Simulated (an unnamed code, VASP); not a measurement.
## One calculation of Y3Ir, two programs

```
CELL_PARAMETERS angstrom
7.26138 0.00000 0.00000
0.00000 9.28459 0.00000
0.00000 0.00000 6.45822
ATOMIC_POSITIONS crystal
Y 0.03825 0.25000 0.63075
Y 0.96175 0.75000 0.36925
Y 0.46175 0.75000 0.13075
Y 0.53825 0.25000 0.86925
Y 0.17409 0.06460 0.17676
Y 0.82591 0.93540 0.82324
Y 0.32591 0.93540 0.67676
Y 0.82591 0.56460 0.82324
Y 0.67409 0.06460 0.32324
Y 0.17409 0.43540 0.17676
Y 0.67409 0.43540 0.32324
Y 0.32591 0.56460 0.67676
Ir 0.38516 0.25000 0.46145
Ir 0.61484 0.75000 0.53855
Ir 0.11484 0.75000 0.96145
Ir 0.88516 0.25000 0.03855
```

Alike in both runs: task electric field gradients; functional PBE; k mesh 5 × 4 × 5; occupations fermi-dirac, width 0.05 eV; no spin polarisation.

|  | VASP | unnamed code |
| --- | --- | --- |
| version | VASP 6.6.1 | unnamed code |
| potentials or method | VASP PAW PBE potentials, release 64 (Y_sv, Ir) | plane-wave PAW, scalar-relativistic |
| plane-wave cutoff (eV) | 520 | 420 |
| valence electrons in the cell | 168 | 200 |

VASP gave:

| Property | Result |
| --- | --- |
| pressure (GPa) | -0.1 |
| traceless stress, the component that is largest in VASP (GPa) | 0.11 |
| rms of the force components (eV/Å) | 0.055 |
| size of Vzz on the site where it differs most (V/Å²) | 127.4 |

Problem. Which values does the unnamed code return?

Solution. Pressure (GPa): 0.1; traceless stress, the component that is largest in VASP (GPa): 0.12; rms of the force components (eV/Å): 0.054; size of Vzz on the site where it differs most (V/Å²): 175.5.

Atom by atom the forces differ by 0.002 eV/Å (rms over components). With one functional, cell and mesh, what is left measures potentials, basis and numerics. VASP's potentials hold 168 valence electrons a cell and the unnamed code's 200, so a difference there can come from the potentials and not from the codes.

Neither program's run includes spin-orbit coupling.

Cost of the runs:

|  | VASP | unnamed code |
| --- | --- | --- |
| wall time | not given | 39 s |
| run on | 4 cores (one MPI rank each) | 1 thread |
| processor | AMD EPYC 7R13 (Zen 3) | AMD EPYC 9R45 (Zen 5) |
| launch command | `mpirun -np 4 vasp_std > vasp.out` | `dft run input.yaml --threads 1 --pin off --max-ram 3072MiB --backend cpu --events-out ev --progress --plain --runs-dir out` |

Each time is that of a single run on a host shared with other jobs, which can slow it. A time includes anything else that the run computed. The unnamed code was a development build. These times show the scale of the cost.
